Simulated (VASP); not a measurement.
YCu2S2:

```xyz
5
Lattice="3.9274 0.0000 0.0000 -1.9637 3.4012 0.0000 0.0000 0.0000 6.4141" Properties=species:S:1:pos:R:3 pbc="T T T"
Y     0.0000    0.0000    0.0000
Cu    1.9637    1.1337    4.2228
Cu    0.0000    2.2675    2.1913
S     1.9637    1.1337    1.7151
S     0.0000    2.2675    4.6990
```

Program: VASP 6.6.1. Alike in all runs: task single point; potentials or basis VASP PAW PBE potentials, release 64 (Y_sv, Cu, S); no spin polarisation; cell as given.

Task: Order these runs on this cell by their pressure, lowest first.
A. level PBE+U; U Y d U = 2.8 eV; k mesh 3 × 3 × 1; cutoff (eV) 600; smearing methfessel-paxton 0.18 eV
B. level r2SCAN; k mesh 3 × 3 × 2; cutoff (eV) 660; smearing gaussian 0.048 eV
C. level PBE; k mesh 4 × 1 × 1, shifted; cutoff (eV) 600; smearing fermi-dirac 0.272114 eV
D. level PBEsol+U; U Y d U = 9.8 eV; k mesh 3 × 3 × 2; cutoff (eV) 600; smearing gaussian 0.1 eV

Result: B (-1.6 GPa), C (0.9 GPa), A (4.4 GPa), D (6.6 GPa).

Caveats: all runs use coarse meshes; the PAW data sets were made with another functional, which shifts forces and pressure a little (at least some runs); U without spin polarisation on a metal has little footing (at least some runs); so wide a smearing shifts energies and pressures (at least some runs).

Wall time of the runs with 5 atoms in the input: PBEsol+U single point, 54 s; PBE+U single point, 55 s; PBE single point, 61 s; r2SCAN single point, 4.8 min. They ran on one MPI rank of Intel Xeon 8259CL. Launch command: `mpirun -np 1 vasp_std > vasp.out`. The times give a sense of scale, and aren't a controlled comparison. The hosts were shared with other jobs, which can slow a run.
